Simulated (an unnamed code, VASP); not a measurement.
# Ca2Al2O: VASP beside the unnamed code

The input INCAR:

```
SYSTEM = Ca2Al2O
  PREC = Accurate
  ENCUT = 600
  EDIFF = 1E-6
  ISMEAR = 0
  SIGMA = 0.1
  LREAL = .False.
  LASPH = .True.
  NELM = 80
  ALGO = Normal
  ISIF = 3
  LWAVE = .False.
  LCHARG = .False.
  GGA = PE
  IBRION = 2
  NSW = 90
  EDIFFG = -0.04
```

Contents of KPOINTS:

```
Automatic mesh
0
Gamma
  4 4 4
  0 0 0
```

The input POSCAR:

```
Ca2Al2O
1.0
    4.0912299500      0.0000000000      0.0000000000
    0.0000000000      4.0912299500      0.0000000000
    0.0000000000      0.0000000000      6.0519115900
Ca Al O
2 2 1
Direct
    0.5000000000      0.0000000000      0.2888350800
    0.0000000000      0.5000000000      0.2888350800
    0.5000000000      0.0000000000      0.7951302700
    0.0000000000      0.5000000000      0.7951302700
    0.5000000000      0.5000000000      0.2064830200
```

Input for the unnamed code:

```yaml
crystal:
  lattice:
    - [4.09122995, 0.0, 0.0]
    - [0.0, 4.09122995, 0.0]
    - [0.0, 0.0, 6.05191159]
  atoms:
    - { symbol: Ca, position: [0.5, 0.0, 0.28883508] }
    - { symbol: Ca, position: [0.0, 0.5, 0.28883508] }
    - { symbol: Al, position: [0.5, 0.0, 0.79513027] }
    - { symbol: Al, position: [0.0, 0.5, 0.79513027] }
    - { symbol: O, position: [0.5, 0.5, 0.20648302] }
basis:
  ecutwfc: 420
kpoints:
  mp_grid: { grid: [4, 4, 4] }
hamiltonian:
  xc: pbe
scf:
  occupations: { method: gaussian, width: 0.1 }
  lower_state_search: "off"
output:
  forces: true
  stress: true
  eigenvalues: true
relax:
  adjacent_minimum: "off"
  f_tol: 0.04
  max_steps: 70
  cell: { stress_tol: 0.4 }
```

Alike in both runs: task relaxation of cell and atoms; functional PBE; k mesh 4 × 4 × 4; occupations gaussian, width 0.1 eV; no spin polarisation.

```csv
,VASP,unnamed code
version,VASP 6.6.1,unnamed code
potentials or method,"VASP PAW PBE potentials, release 64 (Ca_sv, Al, O)","scalar-relativistic, plane waves, PAW"
plane-wave cutoff (eV),600,420
valence electrons in the cell,32,32
```

VASP gave:

- gap on the k mesh at the Fermi level, each at its own relaxed structure (eV): none
- relaxed volume (Å³/atom): 25.83
- relaxed length of the cell vector where the two differ most in proportion (Å): 6.568

Task: Estimate the unnamed code's values.

Result: gap on the k mesh at the Fermi level, each at its own relaxed structure (eV): none; relaxed volume (Å³/atom): 25.76; relaxed length of the cell vector where the two differ most in proportion (Å): 6.553.

A gap of «none» marks a metal or a gap that the smearing closes.

The k mesh is coarse, so the values compare programs but aren't converged. Noted on VASP's run: the volume moved by over 15 %.

How long it took:

- unnamed code: 76 s of wall time on 1 thread of an Intel Xeon at 2.5 GHz (Skylake/Cascade Lake), started by `dft run input.yaml --threads 1 --pin off --max-ram 2560MiB --backend cpu --events-out ev --progress --plain --runs-dir out`.

Each run was timed once on a shared host, so it is rough. The unnamed code's time covers its whole relaxation, of 8 steps. The unnamed code was a development build. These times show the scale of the cost.
